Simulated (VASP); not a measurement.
Here is a VASP 6.6.1 calculation.

File INCAR:

```
SYSTEM = Sn
PREC     = Accurate       ! precision mode
ENCUT    = 400            ! plane-wave cutoff, eV
EDIFF    = 1E-8           ! SCF threshold, eV
ISMEAR   = -1             ! smearing method
SIGMA    = 0.03           ! smearing width, eV
LREAL    = .FALSE.        ! projectors in reciprocal space
LASPH    = .TRUE.         ! aspherical terms in the spheres
NELM     = 120            ! most SCF steps
ALGO     = Normal         ! electronic algorithm
ISIF     = 2              ! what is computed and relaxed
LWAVE    = .FALSE.        ! write WAVECAR
LCHARG   = .FALSE.        ! write CHGCAR
GGA      = CA             ! functional
LEFG     = .TRUE.       
NBANDS   = 21             ! bands
GGA_COMPAT= .FALSE.
```

KPOINTS

```
regular mesh
0
G
  9 9 9
  0 0 0
```

The input POSCAR:

```
Sn
1.0
    0.0324560000      3.2618280000      3.2618280000
    3.2618280000      0.0324560000      3.2618280000
    3.2618280000      3.2618280000      0.0324560000
Sn
2
Direct
    0.5000000000      0.5000000000      0.5000000000
    0.7500000000      0.7500000000      0.7500000000
```

Potentials or basis: VASP PAW LDA potentials, release 64 (Sn_d).

The run is started by

```console
$ cat potpaw_LDA.64/Sn_d/POTCAR > POTCAR
$ mpirun -np 1 vasp_std > vasp.out
```

Estimate the largest force.

0.146 eV/Å.

Estimate the band gap on the k mesh.

zero (bands 14 and 15 overlap by 0.21 eV).

What does it give for the pressure?

-0.3 GPa.

Electric field gradients, principal values (V/Å²):
```csv
atom,least,middle,greatest (by size)
1 Sn,-7.495,-7.495,14.991
2 Sn,-7.495,-7.495,14.991
```

Caveat: the cell differs from its parent crystal (equal xy, yz and zx shear strains of +1 %); without QUAD_EFG the Cq values of the log hold for a quadrupole moment of 1 mb, not for the nuclei; spin-orbit coupling is left out, which moves the levels of the heavy elements.

Timing: the VASP run behind this (2 atoms in its input) took 79 s of wall time on one MPI rank of Intel Xeon (Emerald Rapids). The host was shared with other jobs.
